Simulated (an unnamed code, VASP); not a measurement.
One calculation of TiN, two programs

```
CELL_PARAMETERS angstrom
0.00000 2.12062 2.12062
2.12062 0.00000 2.12062
2.12062 2.12062 0.00000
ATOMIC_POSITIONS crystal
Ti 0.00000 0.00000 0.00000
N 0.50000 0.50000 0.50000
```

Alike in both runs: task relaxation of cell and atoms; functional r2SCAN; k mesh 18 × 18 × 18; occupations gaussian, width 0.1 eV; no spin polarisation.

|  | VASP | unnamed code |
| --- | --- | --- |
| version | VASP 6.6.1 | unnamed code |
| potentials or method | VASP PAW PBE potentials, release 64 (Ti_sv, N) | scalar-relativistic, plane waves, PAW |
| plane-wave cutoff (eV) | 600 | 500 |
| valence electrons in the cell | 17 | 17 |

VASP gave:

* gap on the k mesh at the Fermi level, each at its own relaxed structure (eV): none
* relaxed volume (Å³/atom): 9.53
* relaxed length of the cell vector where the two differ most in proportion (Å): 2.998

Q: What did the unnamed code give for the same quantities?

A: gap on the k mesh at the Fermi level, each at its own relaxed structure (eV): none; relaxed volume (Å³/atom): 9.48; relaxed length of the cell vector where the two differ most in proportion (Å): 2.993.

VASP's potentials were made for PBE, not for r2SCAN. A gap of «none» marks a metal or a gap that the smearing closes.

Cost of the runs:

|  | VASP | unnamed code |
| --- | --- | --- |
| wall time | not given | 4.6 s |
| run on | 1 core | 4 threads |
| processor | AMD EPYC 7R13 | Intel Xeon Platinum 8488C (Sapphire Rapids) |
| launch command | `mpirun -np 1 vasp_std > vasp.out` | `dft run input.yaml --threads 4 --pin off --max-ram 10240MiB --backend cpu --events-out ev --progress --plain --runs-dir out` |

Each time is that of a single run on a host shared with other jobs, which can slow it. The unnamed code's time covers its whole relaxation, of 4 steps. The unnamed code was a development build.
